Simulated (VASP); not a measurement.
# Pb (Im-3m) in VASP: a series of runs

The runs below take Pb through single point, relaxation of cell and atoms, with PBEsol.

All numbers are computed with VASP 6.6.1; they aren't measurements. Logs are shortened: lines on timing, memory, paths and dates and some standing lists are left out, and cuts for length are marked.

### 1 The cell of the first run

It takes space group Im-3m (No. 229, cubic). The conventional cell has a = 3.905 Å, b = 3.905 Å, c = 3.905 Å, α = 90.00°, β = 90.00°, γ = 90.00°. Pb (site symmetry m-3m) has 14 Pb at 3.38 to 3.91 Å within 4.4 Å.

### 2 Single point, PBEsol

INCAR reads:

```
SYSTEM = Pb
PREC = Accurate
ENCUT = 500
EDIFF = 1E-6
ISMEAR = 0
SIGMA = 0.1
LREAL = .False.
LASPH = .True.
NELM = 120
ALGO = Normal
ISIF = 2
LWAVE = .False.
LCHARG = .False.
GGA = PS
NBANDS = 13
GGA_COMPAT = .False.
```

KPOINTS reads:

```
regular mesh
0
Gamma
  10 10 10
  0 0 0
```

POSCAR reads:

```
Pb
1.0
   -1.9526663090      1.9526663090      1.9526663090
    1.9526663090     -1.9526663090      1.9526663090
    1.9526663090      1.9526663090     -1.9526663090
Pb
1
Direct
    0.0000000000      0.0000000000      0.0000000000
```

Potentials or basis: VASP PAW PBE potentials, release 64 (Pb_d).

Started as:

```bash
$ cat potpaw_PBE.64/Pb_d/POTCAR > POTCAR
$ mpirun -np 1 vasp_std > vasp.out
```

OUTCAR:

```text
SYSTEM = Pb
   PREC = Accurate
   ENCUT = 500
   EDIFF = 1E-6
   ISMEAR = 0
   LREAL = .False.
   LASPH = .True.
   NELM = 120
   ISIF = 2
   GGA = PS

 ion  position               nearest neighbor table
   1  0.000  0.000  0.000-

  LATTYP: Found a body centered cubic cell.
 ALAT       =     3.9053326180

  Lattice vectors:

 A1 = (  -1.9526663090,   1.9526663090,   1.9526663090)
 A2 = (   1.9526663090,  -1.9526663090,   1.9526663090)
 A3 = (   1.9526663090,   1.9526663090,  -1.9526663090)

Analysis of symmetry for initial positions (statically):
=====================================================================
 Subroutine PRICEL returns:
 Original cell was already a primitive cell.

 Routine SETGRP: Setting up the symmetry group for a
 body centered cubic supercell.

 Subroutine GETGRP returns: Found 48 space group operations
 (whereof 48 operations were pure point group operations)
 out of a pool of 48 trial point group operations.

The static configuration has the point symmetry O_h .

Analysis of symmetry for dynamics (positions and initial velocities):
=====================================================================
 Subroutine PRICEL returns:
 Original cell was already a primitive cell.

 Routine SETGRP: Setting up the symmetry group for a
 body centered cubic supercell.

 Subroutine GETGRP returns: Found 48 space group operations
 (whereof 48 operations were pure point group operations)
 out of a pool of 48 trial point group operations.

The dynamic configuration has the point symmetry O_h .

 Subroutine INISYM returns: Found 48 space group operations
 (whereof 48 operations are pure point group operations),
 and found     1 'primitive' translations

----------------------------------------------------------------------------------------

                                     Primitive cell

  volume of cell :      29.7813

  direct lattice vectors                    reciprocal lattice vectors
    -1.952666309  1.952666309  1.952666309     0.000000000  0.256060136  0.256060136
     1.952666309 -1.952666309  1.952666309     0.256060136  0.000000000  0.256060136
     1.952666309  1.952666309 -1.952666309     0.256060136  0.256060136  0.000000000

  length of vectors
     3.382117257  3.382117257  3.382117257     0.362123717  0.362123717  0.362123717

  position of ions in fractional coordinates (direct lattice)
     0.000000000  0.000000000  0.000000000

  ion indices of the primitive-cell ions
   primitive index   ion index
                 1           1
[... 75 lines left out ...]
   NSW    =      0    number of steps for IOM
   IBRION =     -1    ionic relax: 0-MD 1-quasi-New 2-CG
   NFREE  =      0    steps in history (QN), initial steepest desc. (CG)
   ISIF   =      2    stress and relaxation
   ISYM   =      2    0-nonsym 1-usesym 2-fastsym
   POTIM  = 0.5000    time-step for ionic-motion
   TEBEG  =    0.0;   TEEND  =   0.0 temperature during run
   PSTRESS=    0.0 pullay stress
   NELECT =      14.0000    total number of electrons
   NUPDOWN=      -1.0000    fix difference up-down
   EMIN   =  10.00;   EMAX   =-10.00  energy-range for DOS
   EFERMI =   0.00;   METHOD = LEGACY
   ISMEAR =     0;   SIGMA  =   0.10  broadening in eV -4-tet -1-fermi 0-gaus
   EFERMI_NEDOS =   21; number of points for ismear=-14 and -15
   IALGO  =     38    algorithm
   IMIX   =      4    mixing-type and parameters
     AMIX     =   0.40;   BMIX     =  1.00
     AMIX_MAG =   1.60;   BMIX_MAG =  1.00
  volume/ion in A,a.u.               =      29.78       200.97
  Fermi-wavevector in a.u.,A,eV,Ry     =   1.272925  2.405479 22.046037  1.620338
  Thomas-Fermi vector in A             =   2.405777
   LORBIT       =      0    0 simple, 1 ext, 2 COOP (PROOUT), +10 PAW based schemes
   GGA     = PS    functional components
   LHFCALC =     F    Hartree Fock is set to
   AEXX    =    0.0000 exact exchange contribution
   IVDW    =     0    specifies the selected vdW correction
   LEPSILON=     F    determine dielectric tensor
   LRPA    =     F    only Hartree local field effects (RPA)
 non-spin polarized calculation
 Gauss-broadening in eV      SIGMA  =   0.10
  energy-cutoff  :      500.00
  volume of cell :       29.78
 maximum number of plane-waves:       767
 NGX is ok and might be reduce to    28
   NGX = 13   NGY = 13   NGZ = 13

 number of electron      14.0000003 magnetization

 Free energy of the ion-electron system (eV)
  ---------------------------------------------------
  ext. energy  EPLUGINS =         0.00000000
  ---------------------------------------------------
  free energy    TOTEN  =        -3.95117404 eV

  energy without entropy =       -3.94830451  energy(sigma->0) =       -3.94973927

 E-fermi :   7.2522     XC(G=0): -10.4308

 val. band max:        7.1604516814   @ k =   0.5000   0.5000   0.4000
 cond. band min:       7.3033598817   @ k =  -0.4000   0.5000   0.2000
 fundamental gap:      0.1429082004
 Fermi energy:         7.2522175523

 k-point     1 :       0.0000    0.0000    0.0000
  band No.  band energies     occupation
      1      -9.7560      2.00000
      2      -9.7560      2.00000
      3      -9.7560      2.00000
      4      -9.5009      2.00000
      5      -9.5009      2.00000
      6      -4.5907      2.00000
      7      15.1077      0.00000
      8      15.1077      0.00000
      9      15.1077      0.00000
     10      18.4396      0.00000
     11      18.4396      0.00000
     12      18.4396      0.00000
     13      19.4455      0.00000
[... 354 lines left out ...]
  band No.  band energies     occupation
      1      -9.7758      2.00000
      2      -9.7066      2.00000
      3      -9.5640      2.00000
      4      -9.5157      2.00000
      5      -9.4961      2.00000
      6      -2.5396      2.00000
      7       7.1130      1.95098
      8      11.2443      0.00000
      9      12.2302      0.00000
     10      16.2679      0.00000
     11      17.6931      0.00000
     12      17.6961      0.00000
     13      23.1102      0.00000

 [... further k-points ...]
[... 5 lines left out ...]
  --------------------------------------------------------------------------------------
  -------------------------------------------------------------------------------------
  Total        0.0404832      0.0404832      0.0404832      0.0000000      0.0000000     -0.0000000
  in kB        2.1779169      2.1779169      2.1779169      0.0000000      0.0000000     -0.0000000
  external PRESSURE =       2.1779169 kB  Pullay stress =       0.0000000 kB

 VOLUME and BASIS-vectors are now :
 -----------------------------------------------------------------------------
  energy-cutoff  :      500.00
  volume of cell :       29.78
      direct lattice vectors                 reciprocal lattice vectors
    -1.952666309  1.952666309  1.952666309     0.000000000  0.256060136  0.256060136
     1.952666309 -1.952666309  1.952666309     0.256060136  0.000000000  0.256060136
     1.952666309  1.952666309 -1.952666309     0.256060136  0.256060136  0.000000000

 POSITION                                       TOTAL-FORCE (eV/Angst)
 -----------------------------------------------------------------------------------
      0.00000      0.00000      0.00000         0.000000     -0.000000     -0.000000
 -----------------------------------------------------------------------------------
    total drift:                                0.000000      0.000000      0.000000

  FREE ENERGIE OF THE ION-ELECTRON SYSTEM (eV)
  ---------------------------------------------------
  free  energy   TOTEN  =        -3.9511740357 eV

  energy  without entropy=       -3.9483045099  energy(sigma->0) =       -3.94973927
```

stdout:

```text
POSCAR found type information on POSCAR Pb
 POSCAR found :  1 types and       1 ions
 scaLAPACK will be used
 -----------------------------------------------------------------------------
|                                                                             |
|                                                                             |
|     You enforced a specific xc type in the INCAR file but a different       |
|     I HOPE YOU KNOW WHAT YOU ARE DOING!                                     |
|                                                                             |
 -----------------------------------------------------------------------------

 LDA part: xc-table for (Slater+PW92), standard interpolation
 POSCAR, INCAR and KPOINTS ok, starting setup
 FFT: planning ... GRIDC
 FFT: planning ... GRID_SOFT
 FFT: planning ... GRID
 WAVECAR not read
 entering main loop
```

Wall time 8.6 s (1 thread of AMD EPYC 9R45 (Zen 5), shared host); peak memory 0.13 GiB.

What came out:

| Property | Result |
| --- | --- |
| Free energy | -3.9512 eV |
| Pressure | 0.2 GPa |
| Band gap on the k mesh | zero (band 7 reaches 15.11 eV, above the bottom of band 8 at 5.38 eV) |

Levels at points of the mesh, in eV from the Fermi level:
```csv
k point,band 3,band 4,band 5,band 6,band 7,band 8,band 9,band 10,band 11,band 12
"(0.00, 0.00, 0.00)",-17.01,-16.75,-16.75,-11.84,7.86,7.86,7.86,11.19,11.19,11.19
"(0.50, 0.00, 0.00)",-16.77,-16.76,-16.60,-7.85,-4.10,3.57,5.26,7.72,9.09,14.18
"(0.50, 0.50, 0.50)",-16.63,-16.63,-16.63,-5.02,-0.35,-0.35,-0.35,4.64,4.64,16.63
```

Caveat: the PAW data sets were made with another functional, which shifts forces and pressure a little; spin-orbit coupling is left out, which moves the levels of the heavy elements.

### 3 Relaxation of cell and atoms, PBEsol

This run uses another cell than the first one, of 13.27 Å³/atom, 0.446 times its volume.

INCAR reads:

```
SYSTEM = Pb
PREC     = Accurate       ! precision mode
ENCUT    = 500            ! plane-wave cutoff, eV
EDIFF    = 1E-7           ! SCF threshold, eV
ISMEAR   = 0              ! smearing method
SIGMA    = 0.1            ! smearing width, eV
LREAL    = .FALSE.        ! projectors in reciprocal space
LASPH    = .TRUE.         ! aspherical terms in the spheres
NELM     = 120            ! most SCF steps
ALGO     = Normal         ! electronic algorithm
ISIF     = 3              ! what is computed and relaxed
LWAVE    = .FALSE.        ! write WAVECAR
LCHARG   = .FALSE.        ! write CHGCAR
GGA      = PS             ! functional
IBRION   = 2              ! ionic algorithm
NSW      = 80             ! ionic steps
EDIFFG   = -0.05          ! ionic threshold
GGA_COMPAT= .FALSE.      
NELMIN   = 4
```

KPOINTS reads:

```
regular mesh
0
G
  10 10 10
  0 0 0
```

POSCAR reads:

```
Pb
1.0
   -1.4914141638      1.4914141638      1.4914141638
    1.4914141638     -1.4914141638      1.4914141638
    1.4914141638      1.4914141638     -1.4914141638
Pb
1
Direct
    0.0000000000      0.0000000000      0.0000000000
```

Potentials or basis: VASP PAW PBE potentials, release 64 (Pb_d).

Started as:

```bash
$ cat potpaw_PBE.64/Pb_d/POTCAR > POTCAR
$ mpirun -np 1 vasp_std > vasp.out
```

Wall time 31 s (1 thread of AMD EPYC 9R45 (Zen 5), shared host); peak memory 0.1 GiB.

Results (log left out):

- Free energy: -3.9037 eV
- Relaxed volume: 29.56 Å³/atom
- Relaxed cell: a = 3.374 Å, b = 3.374 Å, c = 3.374 Å, α = 109.47°, β = 109.47°, γ = 109.47°
- Space group after relaxing (to 0.05 Å): Im-3m (No. 229)
- Energy gained by relaxing: 6593.2 meV/atom
- Ionic steps: 9
- Pressure after relaxing: 0.1 GPa
- Band gap on the k mesh: zero (band 7 reaches 15.26 eV, above the bottom of band 8 at 5.45 eV)

The path:
| step | energy change (eV) | largest force (eV/Å) | pressure (GPa) | volume (Å³) |
| --- | --- | --- | --- | --- |
| 1 | 0.0000 | 0.0000 | 286.33 | 13.27 |
| 2 | 101.1613 | 0.0000 | -493.35 | 130.78 |
| 3 | -3.4046 | 0.0000 | 138.10 | 15.97 |
| 4 | -4.5713 | 0.0000 | 90.45 | 17.63 |
| 5 | -6.1322 | 0.0000 | 26.80 | 22.38 |
| 6 | -3.5953 | 0.0000 | -42.12 | 61.49 |
| 7 | -6.5748 | 0.0000 | 3.47 | 27.83 |
| 8 | -6.5906 | 0.0000 | 1.23 | 28.92 |
| 9 | -6.5932 | 0.0000 | 0.12 | 29.56 |

Final structure:
```xyz
1
Lattice="-1.9478 1.9478 1.9478 1.9478 -1.9478 1.9478 1.9478 1.9478 -1.9478" Properties=species:S:1:pos:R:3 pbc="T T T"
Pb    0.0000    0.0000    0.0000
```

Levels at points of the mesh, in eV from the Fermi level:
| k point | band 3 | band 4 | band 5 | band 6 | band 7 | band 8 | band 9 | band 10 | band 11 |
| --- | --- | --- | --- | --- | --- | --- | --- | --- | --- |
| (0.00, 0.00, 0.00) | -17.00 | -16.73 | -16.73 | -11.89 | 7.92 | 7.92 | 7.92 | 11.20 | 11.20 |
| (0.50, 0.00, 0.00) | -16.75 | -16.74 | -16.57 | -7.85 | -4.14 | 3.59 | 5.28 | 7.77 | 9.14 |
| (0.50, 0.50, 0.50) | -16.61 | -16.61 | -16.61 | -4.99 | -0.36 | -0.36 | -0.36 | 4.66 | 4.66 |

Caveat: the volume moved by over 15 % at a fixed basis, so the end points are rough; the PAW data sets were made with another functional, which shifts forces and pressure a little; spin-orbit coupling is left out, which moves the levels of the heavy elements.
